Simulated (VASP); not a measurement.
# ZrB2 (P6/mmm) in VASP: relaxation of the atoms with r2SCAN

Aim: the relaxation of the atoms of ZrB2 with r2SCAN.

All numbers are computed with VASP 6.6.1; they aren't measurements. Logs are shortened: lines on timing, memory, paths and dates and some standing lists are left out, and cuts for length are marked.

## (1) The cell of the first run

Symmetry: P6/mmm, No. 191, hexagonal system. The conventional cell has a = 3.103 Å, b = 3.103 Å, c = 3.480 Å, α = 90.00°, β = 90.00°, γ = 120.00°. Zr (site symmetry 6/mmm) has 12 B at 2.50 Å and 6 Zr at 3.10 Å within 3.3 Å. Within 2.4 Å of B (site symmetry -6m2) lie 3 B at 1.79 Å.

## (2) Relaxation of the atoms, r2SCAN

The input, POSCAR:

```
ZrB2
1.0
    3.1025546900      0.0000000000      0.0000000000
   -1.5512773500      2.6868911800      0.0000000000
    0.0000000000      0.0000000000      3.4800597700
Zr B
1 2
Direct
    0.0000000000      0.0000000000      0.0000000000
    0.3333333300      0.6666666700      0.5000000000
    0.6666666700      0.3333333300      0.5000000000
```

The input, INCAR.step1:

```
SYSTEM = ZrB2
PREC = Accurate
ENCUT = 520
ISMEAR = -1
SIGMA = 0.1
LREAL = .False.
LASPH = .True.
NELM = 100
GGA = PE
ALGO = Normal
EDIFF = 1E-4
LWAVE = .True.
LCHARG = .False.
```

The input, INCAR.step2:

```
SYSTEM = ZrB2
PREC = Accurate
ENCUT = 520
EDIFF = 1E-7
ISMEAR = -1
SIGMA = 0.1
LREAL = .False.
LASPH = .True.
NELM = 100
ALGO = Normal
ISIF = 2
LWAVE = .False.
LCHARG = .False.
METAGGA = R2SCAN
LMIXTAU = .True.
IBRION = 2
NSW = 50
EDIFFG = -0.01
ISTART = 1
```

The input, KPOINTS:

```
Automatic mesh
0
Gamma
  12 12 10
  0 0 0
```

Potentials or basis: VASP PAW PBE potentials, release 64 (Zr_sv, B).

Started as:

```bash
cat potpaw_PBE.64/Zr_sv/POTCAR potpaw_PBE.64/B/POTCAR > POTCAR
cp INCAR.step1 INCAR
mpirun -np 1 vasp_std > vasp.out
cp INCAR.step2 INCAR
mpirun -np 1 vasp_std > vasp.out
```

OUTCAR:

```text
SYSTEM = ZrB2
   PREC = Accurate
   ENCUT = 520
   EDIFF = 1E-7
   ISMEAR = -1
   LREAL = .False.
   LASPH = .True.
   NELM = 100
   ISIF = 2
   METAGGA = R2SCAN
   IBRION = 2
   NSW = 50
   EDIFFG = -0.01
   ISTART = 1

 ion  position               nearest neighbor table
   1  0.000  0.000  0.000-   2 2.50   3 2.50   2 2.50   3 2.50   3 2.50   3 2.50   2 2.50   2 2.50
                             3 2.50   3 2.50   2 2.50   2 2.50
   2  0.333  0.667  0.500-   3 1.79   3 1.79   3 1.79   1 2.50   1 2.50   1 2.50   1 2.50   1 2.50
                             1 2.50
   3  0.667  0.333  0.500-   2 1.79   2 1.79   2 1.79   1 2.50   1 2.50   1 2.50   1 2.50   1 2.50
                             1 2.50

  LATTYP: Found a hexagonal cell.
 ALAT       =     3.1025546900
 C/A-ratio  =     1.1216755602

  Lattice vectors:

 A1 = (   3.1025546900,   0.0000000000,   0.0000000000)
 A2 = (  -1.5512773500,   2.6868911800,   0.0000000000)
 A3 = (   0.0000000000,   0.0000000000,   3.4800597700)

Analysis of symmetry for initial positions (statically):
=====================================================================
 Subroutine PRICEL returns:
 Original cell was already a primitive cell.

 Routine SETGRP: Setting up the symmetry group for a
 hexagonal supercell.

 Subroutine GETGRP returns: Found 24 space group operations
 (whereof 24 operations were pure point group operations)
 out of a pool of 24 trial point group operations.

The static configuration has the point symmetry D_6h.

Analysis of symmetry for dynamics (positions and initial velocities):
=====================================================================
 Subroutine PRICEL returns:
 Original cell was already a primitive cell.

 Routine SETGRP: Setting up the symmetry group for a
 hexagonal supercell.

 Subroutine GETGRP returns: Found 24 space group operations
 (whereof 24 operations were pure point group operations)
 out of a pool of 24 trial point group operations.

The dynamic configuration has the point symmetry D_6h.

 Subroutine INISYM returns: Found 24 space group operations
 (whereof 24 operations are pure point group operations),
 and found     1 'primitive' translations

----------------------------------------------------------------------------------------

                                     Primitive cell

  volume of cell :      29.0106

  direct lattice vectors                    reciprocal lattice vectors
     3.102554690  0.000000000  0.000000000     0.322315027  0.186088668  0.000000000
    -1.551277350  2.686891180  0.000000000     0.000000000  0.372177335  0.000000000
     0.000000000  0.000000000  3.480059770     0.000000000  0.000000000  0.287351386

  length of vectors
     3.102554690  3.102554694  3.480059770     0.372177336  0.372177335  0.287351386

  position of ions in fractional coordinates (direct lattice)
     0.000000000  0.000000000  0.000000000
     0.333333330  0.666666670  0.500000000
     0.666666670  0.333333330  0.500000000

  ion indices of the primitive-cell ions
   primitive index   ion index
                 1           1
                 2           2
                 3           3

----------------------------------------------------------------------------------------

 KPOINTS: Automatic mesh

Automatic generation of k-mesh.
 Grid dimensions read from file:
 generate k-points for:   12   12   10

 Generating k-lattice:

  Cartesian coordinates                     Fractional coordinates (reciprocal lattice)
     0.026859586  0.015507389  0.000000000     0.083333333  0.000000000  0.000000000
     0.000000000  0.031014778  0.000000000     0.000000000  0.083333333  0.000000000
     0.000000000  0.000000000  0.028735139     0.000000000  0.000000000  0.100000000

  Length of vectors
     0.031014778  0.031014778  0.028735139

  Shift w.r.t. Gamma in fractional coordinates (k-lattice)
     0.000000000  0.000000000  0.000000000

 Subroutine IBZKPT returns following result:
 ===========================================

 Found    114 irreducible k-points:

 Following reciprocal coordinates:
            Coordinates               Weight
  0.000000  0.000000  0.000000      1.000000
  0.083333  0.000000  0.000000      6.000000
  0.166667  0.000000  0.000000      6.000000
  0.250000  0.000000  0.000000      6.000000
  0.333333  0.000000  0.000000      6.000000
  0.416667  0.000000  0.000000      6.000000
[... 16 lines left out ...]
  0.250000  0.000000  0.100000     12.000000
  0.333333  0.000000  0.100000     12.000000
 [... further k-points ...]
   k-points           NKPTS =    114   k-points in BZ     NKDIM =    114   number of bands    NBANDS=     13
   number of dos      NEDOS =    301   number of ions     NIONS =      3
   total plane-waves  NPLWV =  16128
   dimension x,y,z NGX =    24 NGY =   24 NGZ =   28
   dimension x,y,z NGXF=    48 NGYF=   48 NGZF=   56
   ions per type =               1   2
   NGX,Y,Z   is equivalent  to a cutoff of  12.86, 12.86, 13.38 a.u.
   NGXF,Y,Z  is equivalent  to a cutoff of  25.72, 25.72, 26.75 a.u.
 SYSTEM =  ZrB2
   PREC   = accura    normal or accurate (medium, high low for compatibility)
   ISTART =      1    job   : 0-new  1-cont  2-samecut
   ICHARG =      0    charge: 1-file 2-atom 10-const
   ISPIN  =      1    spin polarized calculation?
   LNONCOLLINEAR =      F non collinear calculations
   LSORBIT =      F    spin-orbit coupling
   LASPH  =      T    aspherical Exc in radial PAW
   ENCUT  =  520.0 eV  38.22 Ry    6.18 a.u.   5.77  5.77  6.47*2*pi/ulx,y,z
   NELM   =    100;   NELMIN=  2; NELMDL=  0     # of ELM steps
   EDIFF  = 0.1E-06   stopping-criterion for ELM
   LREAL  =      F    real-space projection
   EDIFFG = -.1E-01   stopping-criterion for IOM
   NSW    =     50    number of steps for IOM
   IBRION =      2    ionic relax: 0-MD 1-quasi-New 2-CG
   NFREE  =      1    steps in history (QN), initial steepest desc. (CG)
   ISIF   =      2    stress and relaxation
   ISYM   =      2    0-nonsym 1-usesym 2-fastsym
   POTIM  = 0.5000    time-step for ionic-motion
   TEBEG  =    0.0;   TEEND  =   0.0 temperature during run
   PSTRESS=    0.0 pullay stress
   NELECT =      18.0000    total number of electrons
   NUPDOWN=      -1.0000    fix difference up-down
   EMIN   =  10.00;   EMAX   =-10.00  energy-range for DOS
   EFERMI =   0.00;   METHOD = LEGACY
   ISMEAR =    -1;   SIGMA  =   0.10  broadening in eV -4-tet -1-fermi 0-gaus
   EFERMI_NEDOS =   21; number of points for ismear=-14 and -15
   IALGO  =     38    algorithm
   IMIX   =      4    mixing-type and parameters
     AMIX     =   0.40;   BMIX     =  1.00
     AMIX_MAG =   1.60;   BMIX_MAG =  1.00
  volume/ion in A,a.u.               =       9.67        65.26
  Fermi-wavevector in a.u.,A,eV,Ry     =   1.396305  2.638634 26.526834  1.949667
  Thomas-Fermi vector in A             =   2.519672
   LORBIT       =      0    0 simple, 1 ext, 2 COOP (PROOUT), +10 PAW based schemes
   METAGGA = R2SCAN    functional components
   LHFCALC =     F    Hartree Fock is set to
   AEXX    =    0.0000 exact exchange contribution
   IVDW    =     0    specifies the selected vdW correction
   LEPSILON=     F    determine dielectric tensor
   LRPA    =     F    only Hartree local field effects (RPA)
 conjugate gradient relaxation of ions
 non-spin polarized calculation
  energy-cutoff  :      520.00
  volume of cell :       29.01
 maximum number of plane-waves:       796
 NGX is ok and might be reduce to    24

 number of electron      18.0000000 magnetization

 Free energy of the ion-electron system (eV)
  ---------------------------------------------------
  ext. energy  EPLUGINS =         0.00000000
  ---------------------------------------------------
  free energy    TOTEN  =       -40.54873824 eV

  energy without entropy =      -40.54058465  energy(sigma->0) =      -40.54466144

 E-fermi :  11.3637     XC(G=0): -13.6827

 val. band max:       11.2609942057   @ k =   0.1667   0.1667   0.2000
 cond. band min:      11.4118003637   @ k =   0.0833   0.0000   0.3000
 fundamental gap:      0.1508061580
 Fermi energy:        11.3637201292

 k-point     1 :       0.0000    0.0000    0.0000
  band No.  band energies     occupation
      1     -38.9275      2.00000
      2     -16.4630      2.00000
      3     -15.7763      2.00000
      4     -15.7763      2.00000
      5      -2.6295      2.00000
      6       8.4369      2.00000
      7       8.4369      2.00000
      8       8.4708      2.00000
      9       8.6703      2.00000
     10      15.1892      0.00000
     11      15.1892      0.00000
     12      15.9887      0.00000
     13      15.9887      0.00000

 k-point     2 :       0.0833    0.0000    0.0000
  band No.  band energies     occupation
      1     -38.9168      2.00000
      2     -16.4474      2.00000
      3     -15.8651      2.00000
      4     -15.7950      2.00000
      5      -2.4725      2.00000
      6       7.9823      2.00000
      7       8.4401      2.00000
      8       8.4974      2.00000
      9       8.6237      2.00000
     10      15.0380      0.00000
     11      15.0852      0.00000
     12      15.3920      0.00000
     13      15.4247      0.00000

 k-point     3 :       0.1667    0.0000    0.0000
  band No.  band energies     occupation
      1     -38.8873      2.00000
      2     -16.4048      2.00000
      3     -16.1011      2.00000
      4     -15.8456      2.00000
      5      -2.0224      2.00000
      6       6.9147      2.00000
      7       8.0855      2.00000
      8       8.4131      2.00000
      9       8.9666      2.00000
     10      13.9763      0.00000
     11      14.8179      0.00000
     12      15.0117      0.00000
     13      15.7402      0.00000

 k-point     4 :       0.2500    0.0000    0.0000
  band No.  band energies     occupation
      1     -38.8467      2.00000
      2     -16.4098      2.00000
      3     -16.3459      2.00000
      4     -15.9137      2.00000
      5      -1.3287      2.00000
      6       5.6321      2.00000
      7       7.6206      2.00000
      8       8.3052      2.00000
      9       9.1221      2.00000
     10      13.6826      0.00000
     11      14.4851      0.00000
     12      15.1936      0.00000
     13      15.3041      0.00000

 k-point     5 :       0.3333    0.0000    0.0000
  band No.  band energies     occupation
      1     -38.8057      2.00000
      2     -16.7048      2.00000
      3     -16.2863      2.00000
      4     -15.9809      2.00000
      5      -0.4452      2.00000
      6       4.3162      2.00000
      7       7.2299      2.00000
      8       8.1404      2.00000
      9       8.8482      2.00000
     10      14.1825      0.00000
     11      14.4810      0.00000
     12      14.4935      0.00000
     13      15.8186      0.00000
[... 257 lines left out ...]
 k-point    22 :       0.1667    0.0000    0.1000
  band No.  band energies     occupation
      1     -38.8849      2.00000
      2     -16.4501      2.00000
      3     -16.0957      2.00000
      4     -15.8420      2.00000
      5      -1.8778      2.00000
      6       6.8914      2.00000
      7       7.5578      2.00000
      8       8.4215      2.00000
      9       9.4676      2.00000
     10      13.5342      0.00000
     11      13.8964      0.00000
     12      15.8666      0.00000
     13      16.2013      0.00000

 k-point    23 :       0.2500    0.0000    0.1000
  band No.  band energies     occupation
      1     -38.8443      2.00000
      2     -16.4133      2.00000
      3     -16.3782      2.00000
      4     -15.9098      2.00000
      5      -1.2136      2.00000
      6       5.5689      2.00000
      7       7.4774      2.00000
      8       8.2199      2.00000
      9       9.2499      2.00000
     10      13.3781      0.00000
     11      14.0342      0.00000
     12      15.7243      0.00000
     13      15.8427      0.00000

 k-point    24 :       0.3333    0.0000    0.1000
  band No.  band energies     occupation
      1     -38.8034      2.00000
      2     -16.6980      2.00000
      3     -16.3251      2.00000
      4     -15.9765      2.00000
      5      -0.3679      2.00000
      6       4.2268      2.00000
      7       7.3297      2.00000
      8       7.9753      2.00000
      9       8.8437      2.00000
     10      13.7233      0.00000
     11      14.2563      0.00000
     12      15.2875      0.00000
     13      16.0918      0.00000

 [... further k-points ...]

------------------------ aborting loop because EDIFF is reached ----------------------------------------

  FORCE on cell =-STRESS in cart. coord.  units (eV):
  Direction    XX          YY          ZZ          XY          YZ          ZX
  --------------------------------------------------------------------------------------
  -------------------------------------------------------------------------------------
  Total        3.1763791      3.1763791      2.9012427     -0.0000000     -0.0000000     -0.0000000
  in kB      175.4230616    175.4230618    160.2280020     -0.0000003     -0.0000000     -0.0000000
  external PRESSURE =     170.3580418 kB  Pullay stress =       0.0000000 kB

 VOLUME and BASIS-vectors are now :
 -----------------------------------------------------------------------------
  energy-cutoff  :      520.00
  volume of cell :       29.01
      direct lattice vectors                 reciprocal lattice vectors
     3.102554690  0.000000000  0.000000000     0.322315027  0.186088668  0.000000000
    -1.551277350  2.686891180  0.000000000     0.000000000  0.372177335  0.000000000
     0.000000000  0.000000000  3.480059770     0.000000000  0.000000000  0.287351386

 POSITION                                       TOTAL-FORCE (eV/Angst)
 -----------------------------------------------------------------------------------
      0.00000      0.00000      0.00000        -0.000000      0.000000     -0.000000
     -0.00000      1.79126      1.74003        -0.000000      0.000000     -0.000000
      1.55128      0.89563      1.74003         0.000000     -0.000000      0.000000
 -----------------------------------------------------------------------------------
    total drift:                                0.000000     -0.000000     -0.000000

  FREE ENERGIE OF THE ION-ELECTRON SYSTEM (eV)
  ---------------------------------------------------
  free  energy   TOTEN  =       -40.5487382355 eV

  energy  without entropy=      -40.5405846474  energy(sigma->0) =      -40.54466144

 reached required accuracy - stopping structural energy minimisation
```

It used 170 s of CPU time on 1 thread of Intel Xeon 8481C (shared host).

Results:

```yaml
Free_energy: -40.5487 eV
Pressure_after_relaxing: 17.0 GPa
Band_gap_on_the_k_mesh: zero (bands 9 and 10 overlap by 1.29 eV)
```

Final structure:
```
Zr B
1.0
     3.10255    0.00000    0.00000
    -1.55128    2.68689    0.00000
     0.00000    0.00000    3.48006
Zr B
1 2
Direct
  0.00000 0.00000 0.00000
  0.33333 0.66667 0.50000
  0.66667 0.33333 0.50000
```

Caveat: the PAW data sets were made with another functional, which shifts forces and pressure a little.

The gap in the log of VASP goes by the Fermi energy; the results here count the filled bands.